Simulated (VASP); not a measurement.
Runs of VASP 6.6.1 on Ni. The structure is that of space group P6_3/mmc (No. 194), or close to it. The cells are those of the table. This isn't the form of Ni at room conditions, which is fcc.

```csv
task,level,potentials or basis,cell,cutoff (eV),gap on the mesh (eV),pressure (GPa),moment (μB)
relaxation of cell and atoms,BLYP+D3(BJ),"VASP PAW PBE potentials, release 64 (Ni)","relaxed from a = 2.448, b = 2.448, c = 4.073 Å, angles 90.0, 90.0, 120.0°, 2 atoms",600,none,0.0,0.00
single point,LDA,"VASP PAW LDA potentials, release 64 (Ni)","a = 2.422, b = 2.422, c = 3.969 Å, angles 90.0, 90.0, 120.0°, 2 atoms",520,none,(a),0.00
single point,PBEsol,"VASP PAW PBE potentials, release 64 (Ni)","a = 2.450, b = 2.450, c = 4.015 Å, angles 90.0, 90.0, 120.0°, 2 atoms",520,none,-0.9,0.00
single point,BLYP+D3(BJ),"VASP PAW PBE potentials, release 64 (Ni)","a = 2.461, b = 2.461, c = 4.038 Å, angles 90.0, 90.0, 120.0°, 2 atoms",520,none,-0.8,0.00
```

Alike in all rows: spin collinear, antiferromagnetic start; k mesh 15 × 15 × 8; smearing fermi-dirac 0.1 eV.

Question: Fill in the values left out.

Answer: (a) -1.0.

Caveats: the moments typed at the start vanished in this run; the PAW data sets were made with another functional, which shifts forces and pressure a little (at least some runs); the dispersion term is far too large for a dense solid, which distorts pressure and volume (at least some runs).

A gap of «none» marks levels without a gap at the run's occupations.

Wall-clock times with 2 atoms in the input: LDA single point, 2 min; BLYP+D3(BJ) single point, 2.2 min; PBEsol single point, 2.2 min; BLYP+D3(BJ) cell relaxation, 4 min. They ran on one MPI rank of virtual AMD Turin. Launch command: `mpirun -np 1 vasp_std > vasp.out`. Each time covers all that its run computed. The hosts were shared with other jobs.
